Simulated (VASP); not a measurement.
Write the native input for VASP 6.6.1 that does the following.

| Property | Result |
| --- | --- |
| Task | single point |
| Functional | PBE |
| Potentials or basis | VASP PAW PBE potentials, release 64 (Cu) |
| Cutoff | 520 eV |
| k mesh | 12 × 12 × 12 |
| Occupations | gaussian, width 0.15 eV |
| Spin | no spin polarisation |
| Dipole correction | no |
| Further INCAR settings | ALGO = Fast; EDIFF = 1e-07; NBANDS = 54 |

The structure of Cu lies in POSCAR:

```
Cu
1.0
   -3.6150000000      3.6150000000      0.0000000000
   -3.6150000000      0.0000000000      3.6150000000
    0.0000000000      3.6150000000      3.6150000000
Cu
8
Direct
   -0.0414937759     -0.0414937759      0.0414937759
    0.5000000000      0.0000000000      0.0000000000
    0.0000000000      0.5000000000      0.0000000000
    0.0000000000      0.0000000000      0.5000000000
    0.5000000000      0.5000000000      0.0000000000
    0.5000000000      0.0000000000      0.5000000000
    0.0000000000      0.5000000000      0.5000000000
    0.5000000000      0.5000000000      0.5000000000
```

This cell differs from its parent crystal: atom 1 (Cu) moved +0.300 Å towards its neighbour atom 8 (Cu) at 3.615 Å.

These files were run (other wordings do the same):

INCAR

```
SYSTEM = Cu
  PREC = Accurate
  ENCUT = 520
  EDIFF = 1E-7
  ISMEAR = 0
  SIGMA = 0.15
  LREAL = .False.
  LASPH = .True.
  NELM = 60
  ALGO = Fast
  ISIF = 2
  LWAVE = .False.
  LCHARG = .True.
  GGA = PE
  LELF = .True.
  LVHAR = .True.
  NBANDS = 54
```

KPOINTS

```
Automatic mesh
0
Gamma
  12 12 12
  0 0 0
```

Potentials or basis: VASP PAW PBE potentials, release 64 (Cu).

Launch:

```sh
$ cat potpaw_PBE.64/Cu/POTCAR > POTCAR
$ mpirun -np 1 vasp_std > vasp.out
```

It gave:

* Pressure: 4.2 GPa
* Largest force: 2.238 eV/Å
* Band gap on the k mesh: zero (bands 44 and 45 overlap by 1.75 eV)

Caveat: the cell differs from its parent crystal (atom 1 (Cu) moved +0.300 Å towards its neighbour atom 8 (Cu) at 3.615 Å); the cell stands under pressure; forces of over 1 eV/Å act on the atoms, so gaps and moduli don't describe the material at rest.

It took 9.5 min on 1 thread of Intel(R) Xeon(R) 6975P-C (Granite Rapids), on a shared host, peak memory 0.65 GiB.
